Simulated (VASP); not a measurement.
# AlNi (Imma) in VASP: notebook

Runs on AlNi. Level: PBE. Tasks: single point.

All numbers are computed with VASP 6.6.1; they aren't measurements. Logs are shortened: lines on timing, memory, paths and dates and some standing lists are left out, and cuts for length are marked.

### Step 1. The cell of the first run

Symmetry: Imma, No. 74, orthorhombic system. Conventional cell: a = 4.091 Å, b = 5.786 Å, c = 4.091 Å, α = 90.00°, β = 90.00°, γ = 90.00°. Al (site symmetry mm2) has 8 Ni at 2.38 to 2.63 Å and 6 Al at 2.69 to 3.11 Å within 3.2 Å. Within 3.1 Å of Ni (site symmetry 2/m) lie 8 Al at 2.38 to 2.63 Å and 6 Ni at 2.89 Å.

### Step 2. Single point, PBE (atoms displaced along a vibrational mode)

File INCAR:

```
SYSTEM = AlNi
PREC = Accurate
ENCUT = 520
EDIFF = 1E-7
ISMEAR = 0
SIGMA = 0.15
LREAL = .False.
LASPH = .True.
NELM = 80
ALGO = Fast
ISIF = 2
LWAVE = .False.
LCHARG = .False.
GGA = PE
NBANDS = 21
```

File KPOINTS:

```
Automatic mesh
0
Gamma
  18 18 18
  0 0 0
```

File POSCAR:

```
AlNi
1.0
   -2.8930835280      0.0000000000     -2.8930835280
    0.0000000000     -2.8930835280     -2.8930835280
   -2.8930835280     -2.8930835280      0.0000000000
Al Ni
2 2
Direct
    0.0000000000      0.0000000000     -0.0366619270
    0.5000000000      0.5000000000      0.5366619270
    0.2500000000      0.2500000000      0.2500000000
    0.7500000000      0.7500000000      0.7500000000
```

Potentials or basis: VASP PAW PBE potentials, release 64 (Al, Ni).

On the command line:

```bash
$ cat potpaw_PBE.64/Al/POTCAR potpaw_PBE.64/Ni/POTCAR > POTCAR
$ mpirun -np 1 vasp_std > vasp.out
```

OUTCAR:

```text
SYSTEM = AlNi
   PREC = Accurate
   ENCUT = 520
   EDIFF = 1E-7
   ISMEAR = 0
   LREAL = .False.
   LASPH = .True.
   NELM = 80
   ISIF = 2
   GGA = PE

 ion  position               nearest neighbor table
   1  0.000  0.000  0.963-   4 2.38   3 2.38   4 2.51   4 2.51   3 2.51   3 2.51   4 2.63   3 2.63
                             2 2.69   2 2.69   2 2.91   2 2.91   2 3.11   2 3.11
   2  0.500  0.500  0.537-   3 2.38   4 2.38   3 2.51   3 2.51   4 2.51   4 2.51   3 2.63   4 2.63
                             1 2.69   1 2.69   1 2.91   1 2.91   1 3.11   1 3.11
   3  0.250  0.250  0.250-   1 2.38   2 2.38   1 2.51   1 2.51   2 2.51   2 2.51   2 2.63   1 2.63
                             4 2.89   4 2.89   4 2.89   4 2.89   4 2.89   4 2.89
   4  0.750  0.750  0.750-   1 2.38   2 2.38   2 2.51   2 2.51   1 2.51   1 2.51   2 2.63   1 2.63
                             3 2.89   3 2.89   3 2.89   3 2.89   3 2.89   3 2.89

  LATTYP: Found a face centered cubic cell.
 ALAT       =     5.7861670560

  Lattice vectors:

 A1 = (  -2.8930835280,   0.0000000000,  -2.8930835280)
 A2 = (   0.0000000000,  -2.8930835280,  -2.8930835280)
 A3 = (  -2.8930835280,  -2.8930835280,   0.0000000000)

Analysis of symmetry for initial positions (statically):
=====================================================================
 Subroutine PRICEL returns:
 Original cell was already a primitive cell.

 Routine SETGRP: Setting up the symmetry group for a
 face centered cubic supercell.

 Subroutine GETGRP returns: Found  8 space group operations
 (whereof  4 operations were pure point group operations)
 out of a pool of 48 trial point group operations.

The static configuration has the point symmetry C_2v.
 The point group associated with its full space group is D_2h.

Analysis of symmetry for dynamics (positions and initial velocities):
=====================================================================
 Subroutine PRICEL returns:
 Original cell was already a primitive cell.

 Routine SETGRP: Setting up the symmetry group for a
 face centered cubic supercell.

 Subroutine GETGRP returns: Found  8 space group operations
 (whereof  4 operations were pure point group operations)
 out of a pool of 48 trial point group operations.

The dynamic configuration has the point symmetry C_2v.
 The point group associated with its full space group is D_2h.

 Subroutine INISYM returns: Found  8 space group operations
 (whereof  4 operations are pure point group operations),
 and found     1 'primitive' translations

----------------------------------------------------------------------------------------

                                     Primitive cell

  volume of cell :      48.4298

  direct lattice vectors                    reciprocal lattice vectors
    -2.893083528  0.000000000 -2.893083528    -0.172825981  0.172825981 -0.172825981
     0.000000000 -2.893083528 -2.893083528     0.172825981 -0.172825981 -0.172825981
    -2.893083528 -2.893083528  0.000000000    -0.172825981 -0.172825981  0.172825981

  length of vectors
     4.091437962  4.091437962  4.091437962     0.299343381  0.299343381  0.299343381

  position of ions in fractional coordinates (direct lattice)
     0.000000000  0.000000000  0.963338073
     0.500000000  0.500000000  0.536661927
     0.250000000  0.250000000  0.250000000
     0.750000000  0.750000000  0.750000000

  ion indices of the primitive-cell ions
   primitive index   ion index
                 1           1
                 2           2
                 3           3
                 4           4

----------------------------------------------------------------------------------------

 KPOINTS: Automatic mesh

Automatic generation of k-mesh.
 Grid dimensions read from file:
 generate k-points for:   18   18   18

 Generating k-lattice:

  Cartesian coordinates                     Fractional coordinates (reciprocal lattice)
    -0.009601443  0.009601443 -0.009601443     0.055555556  0.000000000  0.000000000
     0.009601443 -0.009601443 -0.009601443     0.000000000  0.055555556  0.000000000
    -0.009601443 -0.009601443  0.009601443     0.000000000  0.000000000  0.055555556

  Length of vectors
     0.016630188  0.016630188  0.016630188

  Shift w.r.t. Gamma in fractional coordinates (k-lattice)
     0.000000000  0.000000000  0.000000000

 Subroutine IBZKPT returns following result:
 ===========================================

 Found    865 irreducible k-points:

 Following reciprocal coordinates:
            Coordinates               Weight
  0.000000  0.000000  0.000000      1.000000
  0.055556  0.000000  0.000000      4.000000
  0.000000  0.000000  0.055556      4.000000
  0.111111  0.000000  0.000000      4.000000
  0.000000  0.000000  0.111111      4.000000
  0.166667  0.000000  0.000000      4.000000
[... 16 lines left out ...]
  0.000000  0.111111  0.055556      8.000000
  0.055556  0.000000  0.111111      8.000000
 [... further k-points ...]
   k-points           NKPTS =    865   k-points in BZ     NKDIM =    865   number of bands    NBANDS=     21
   number of dos      NEDOS =    301   number of ions     NIONS =      4
   total plane-waves  NPLWV =  27000
   dimension x,y,z NGX =    30 NGY =   30 NGZ =   30
   dimension x,y,z NGXF=    60 NGYF=   60 NGZF=   60
   ions per type =               2   2
   NGX,Y,Z   is equivalent  to a cutoff of  12.19, 12.19, 12.19 a.u.
   NGXF,Y,Z  is equivalent  to a cutoff of  24.38, 24.38, 24.38 a.u.
 SYSTEM =  AlNi
   PREC   = accura    normal or accurate (medium, high low for compatibility)
   ISTART =      0    job   : 0-new  1-cont  2-samecut
   ICHARG =      2    charge: 1-file 2-atom 10-const
   ISPIN  =      1    spin polarized calculation?
   LNONCOLLINEAR =      F non collinear calculations
   LSORBIT =      F    spin-orbit coupling
   LASPH  =      T    aspherical Exc in radial PAW
   ENCUT  =  520.0 eV  38.22 Ry    6.18 a.u.   7.61  7.61  7.61*2*pi/ulx,y,z
   NELM   =     80;   NELMIN=  2; NELMDL= -5     # of ELM steps
   EDIFF  = 0.1E-06   stopping-criterion for ELM
   LREAL  =      F    real-space projection
   EDIFFG = 0.1E-05   stopping-criterion for IOM
   NSW    =      0    number of steps for IOM
   IBRION =     -1    ionic relax: 0-MD 1-quasi-New 2-CG
   NFREE  =      0    steps in history (QN), initial steepest desc. (CG)
   ISIF   =      2    stress and relaxation
   ISYM   =      2    0-nonsym 1-usesym 2-fastsym
   POTIM  = 0.5000    time-step for ionic-motion
   TEBEG  =    0.0;   TEEND  =   0.0 temperature during run
   PSTRESS=    0.0 pullay stress
   NELECT =      26.0000    total number of electrons
   NUPDOWN=      -1.0000    fix difference up-down
   EMIN   =  10.00;   EMAX   =-10.00  energy-range for DOS
   EFERMI =   0.00;   METHOD = LEGACY
   ISMEAR =     0;   SIGMA  =   0.15  broadening in eV -4-tet -1-fermi 0-gaus
   EFERMI_NEDOS =   21; number of points for ismear=-14 and -15
   IALGO  =     68    algorithm
   IMIX   =      4    mixing-type and parameters
     AMIX     =   0.40;   BMIX     =  1.00
     AMIX_MAG =   1.60;   BMIX_MAG =  1.00
  volume/ion in A,a.u.               =      12.11        81.71
  Fermi-wavevector in a.u.,A,eV,Ry     =   1.330541  2.514358 24.086934  1.770340
  Thomas-Fermi vector in A             =   2.459620
   LORBIT       =      0    0 simple, 1 ext, 2 COOP (PROOUT), +10 PAW based schemes
   GGA     = PE    functional components
   LHFCALC =     F    Hartree Fock is set to
   AEXX    =    0.0000 exact exchange contribution
   IVDW    =     0    specifies the selected vdW correction
   LEPSILON=     F    determine dielectric tensor
   LRPA    =     F    only Hartree local field effects (RPA)
 non-spin polarized calculation
 RMM-DIIS sequential band-by-band and
 Gauss-broadening in eV      SIGMA  =   0.15
  energy-cutoff  :      520.00
  volume of cell :       48.43
 maximum number of plane-waves:      1323
   NGX = 15   NGY = 15   NGZ = 15

 number of electron      25.9999992 magnetization

 Free energy of the ion-electron system (eV)
  ---------------------------------------------------
  ext. energy  EPLUGINS =         0.00000000
  ---------------------------------------------------
  free energy    TOTEN  =       -20.84193979 eV

  energy without entropy =      -20.82364604  energy(sigma->0) =      -20.83279291

 E-fermi :   9.8386     XC(G=0): -11.9781

 val. band max:        9.8377697885   @ k =   0.2222   0.1111  -0.4444
 cond. band min:       9.8399322775   @ k =   0.2222   0.1111   0.0556
 fundamental gap:      0.0021624890
 Fermi energy:         9.8386089343

 k-point     1 :       0.0000    0.0000    0.0000
  band No.  band energies     occupation
      1      -1.2186      2.00000
      2       5.7062      2.00000
      3       5.8028      2.00000
      4       5.8287      2.00000
      5       6.6851      2.00000
      6       6.7453      2.00000
[... 13 lines left out ...]
     20      15.4590      0.00000
     21      15.6004      0.00000

 k-point     2 :       0.0556    0.0000    0.0000
  band No.  band energies     occupation
      1      -1.1764      2.00000
      2       5.6810      2.00000
      3       5.8195      2.00000
      4       5.8310      2.00000
      5       6.6892      2.00000
      6       6.7477      2.00000
[... 13 lines left out ...]
     20      15.3434      0.00000
     21      15.4077      0.00000

 k-point     3 :       0.0000    0.0000    0.0556
  band No.  band energies     occupation
      1      -1.1766      2.00000
      2       5.7225      2.00000
      3       5.7700      2.00000
      4       5.8392      2.00000
      5       6.6882      2.00000
      6       6.7499      2.00000
[... 13 lines left out ...]
     20      15.2934      0.00000
     21      15.5799      0.00000
[... 457 lines left out ...]
 k-point    23 :       0.0000    0.1111    0.0556
  band No.  band energies     occupation
      1      -1.0643      2.00000
      2       5.5958      2.00000
      3       5.8444      2.00000
      4       5.8774      2.00000
      5       6.6997      2.00000
      6       6.7510      2.00000
[... 13 lines left out ...]
     20      15.4661      0.00000
     21      15.5501      0.00000

 k-point    24 :       0.0556    0.0000    0.1111
  band No.  band energies     occupation
      1      -1.0648      2.00000
      2       5.6530      2.00000
      3       5.7840      2.00000
      4       5.8811      2.00000
      5       6.6981      2.00000
      6       6.7564      2.00000
[... 13 lines left out ...]
     20      15.4922      0.00000
     21      15.7864      0.00000

 [... further k-points ...]

------------------------ aborting loop because EDIFF is reached ----------------------------------------

  FORCE on cell =-STRESS in cart. coord.  units (eV):
  Direction    XX          YY          ZZ          XY          YZ          ZX
  --------------------------------------------------------------------------------------
  -------------------------------------------------------------------------------------
  Total        0.7723082      0.7723082      0.4693698      0.3466054      0.0000000      0.0000000
  in kB       25.5498491     25.5498491     15.5279026     11.4665553      0.0000000      0.0000000
  external PRESSURE =      22.2092002 kB  Pullay stress =       0.0000000 kB

 VOLUME and BASIS-vectors are now :
 -----------------------------------------------------------------------------
  energy-cutoff  :      520.00
  volume of cell :       48.43
      direct lattice vectors                 reciprocal lattice vectors
    -2.893083528  0.000000000 -2.893083528    -0.172825981  0.172825981 -0.172825981
     0.000000000 -2.893083528 -2.893083528     0.172825981 -0.172825981 -0.172825981
    -2.893083528 -2.893083528  0.000000000    -0.172825981 -0.172825981  0.172825981

 POSITION                                       TOTAL-FORCE (eV/Angst)
 -----------------------------------------------------------------------------------
     -2.78702     -2.78702      0.00000        -1.177688     -1.177688      0.000000
     -2.99915     -2.99915     -2.89308         1.177688      1.177688      0.000000
     -1.44654     -1.44654     -1.44654         0.000000      0.000000      0.000000
     -4.33963     -4.33963     -4.33963         0.000000      0.000000     -0.000000
 -----------------------------------------------------------------------------------
    total drift:                               -0.000000      0.000000     -0.000000

  FREE ENERGIE OF THE ION-ELECTRON SYSTEM (eV)
  ---------------------------------------------------
  free  energy   TOTEN  =       -20.8419397918 eV

  energy  without entropy=      -20.8236460374  energy(sigma->0) =      -20.83279291
```

It took 18 min on 1 thread of Oxide Virtual Turin-like, shared host; peak memory 0.75 GiB.

What came out:

- Free energy: -20.8419 eV
- Pressure: 2.2 GPa
- Largest force: 1.666 eV/Å
- Band gap on the k mesh: zero (bands 13 and 14 overlap by 2.62 eV)

Forces in eV/Å, atoms in the order of the input:
```
Al  -1.178 -1.178  0.000
Al   1.178  1.178  0.000
Ni   0.000  0.000  0.000
Ni   0.000  0.000  0.000
```

Stress tensor (GPa, compression positive):
```
2.55 1.15 0.00
1.15 2.55 0.00
0.00 0.00 1.55
```

Levels at points of the mesh, in eV from the Fermi level:
```
           k point  band 10  band 11  band 12  band 13  band 14  band 15  band 16  band 17
(0.00, 0.00, 0.00)    -0.97    -0.96     1.83     1.90     2.01     3.54     4.27     4.43
(0.50, 0.00, 0.00)    -2.13    -1.95    -1.95     1.92     1.92     2.66     2.66     3.96
(0.00, 0.00, 0.50)    -2.07    -1.95    -1.94     1.96     2.10     2.39     2.53     4.01
(0.50, 0.50, 0.00)    -2.09    -2.00    -1.41    -0.99    -0.63     1.45     2.40     8.30
(0.00, 0.50, 0.50)    -2.00    -1.99    -1.44    -1.00    -0.63     1.46     2.40     8.33
```

Caveat: the cell differs from its parent crystal (atoms displaced along a vibrational mode); forces of over 1 eV/Å act on the atoms, so gaps and moduli don't describe the material at rest. Spin polarisation is off, so any magnetic state and its effect on volume and gap are missing.

### Step 3. Single point, PBE (atoms displaced along a vibrational mode)

File INCAR:

```
SYSTEM = AlNi
ALGO     = Fast           ! electronic algorithm
EDIFF    = 1E-6           ! SCF threshold, eV
ENCUT    = 520            ! plane-wave cutoff, eV
GGA      = PE             ! functional
ISIF     = 2              ! what is computed and relaxed
ISMEAR   = 0              ! smearing method
LASPH    = .TRUE.         ! aspherical terms in the spheres
LCHARG   = .FALSE.        ! write CHGCAR
LREAL    = .FALSE.        ! projectors in reciprocal space
LWAVE    = .FALSE.        ! write WAVECAR
NBANDS   = 21             ! bands
NELM     = 100            ! most SCF steps
PREC     = Accurate       ! precision mode
SIGMA    = 0.15           ! smearing width, eV
```

File KPOINTS:

```
k-points
0
G
  18 18 18
  0 0 0
```

Changes to POSCAR since step 2:

```diff
@@ -8,4 +8,4 @@
 Direct
-    0.0000000000      0.0000000000     -0.0366619270
-    0.5000000000      0.5000000000      0.5366619270
+    0.0000000000      0.0000000000      0.0183309635
+    0.5000000000      0.5000000000      0.4816690365
     0.2500000000      0.2500000000      0.2500000000
```

Potentials or basis: VASP PAW PBE potentials, release 64 (Al, Ni).

On the command line:

```bash
$ cat potpaw_PBE.64/Al/POTCAR potpaw_PBE.64/Ni/POTCAR > POTCAR
$ mpirun -np 1 vasp_std > vasp.out
```

It took 17 min on 1 thread of Oxide Virtual Turin-like, shared host; peak memory 0.75 GiB.

The run converged. Its results:

```
Free energy            : -21.0266 eV
Pressure               : 0.5 GPa
Largest force          : 0.808 eV/Å
Band gap on the k mesh : zero (bands 13 and 14 overlap by 2.76 eV)
```

Forces on the atoms (eV/Å):
```
Al   0.572  0.572  0.000
Al  -0.572 -0.572  0.000
Ni   0.000  0.000  0.000
Ni   0.000  0.000  0.000
```

Stress tensor (GPa, compression positive):
```
0.61 0.30 0.00
0.30 0.61 0.00
0.00 0.00 0.35
```

Levels at points of the mesh, in eV from the Fermi level:
```csv
k point,band 10,band 11,band 12,band 13,band 14,band 15,band 16,band 17
"(0.00, 0.00, 0.00)",-0.97,-0.96,1.97,1.99,2.02,3.57,4.36,4.40
"(0.50, 0.00, 0.00)",-2.11,-2.01,-2.01,2.07,2.07,2.44,2.44,4.02
"(0.00, 0.00, 0.50)",-2.07,-2.05,-2.01,2.10,2.17,2.32,2.39,4.02
"(0.50, 0.50, 0.00)",-2.05,-2.03,-1.42,-0.99,-0.63,1.46,2.41,8.27
"(0.00, 0.50, 0.50)",-2.02,-2.02,-1.43,-1.00,-0.63,1.46,2.41,8.28
```

Caveat: the cell differs from its parent crystal (atoms displaced along a vibrational mode). Spin polarisation is off, so any magnetic state and its effect on volume and gap are missing.
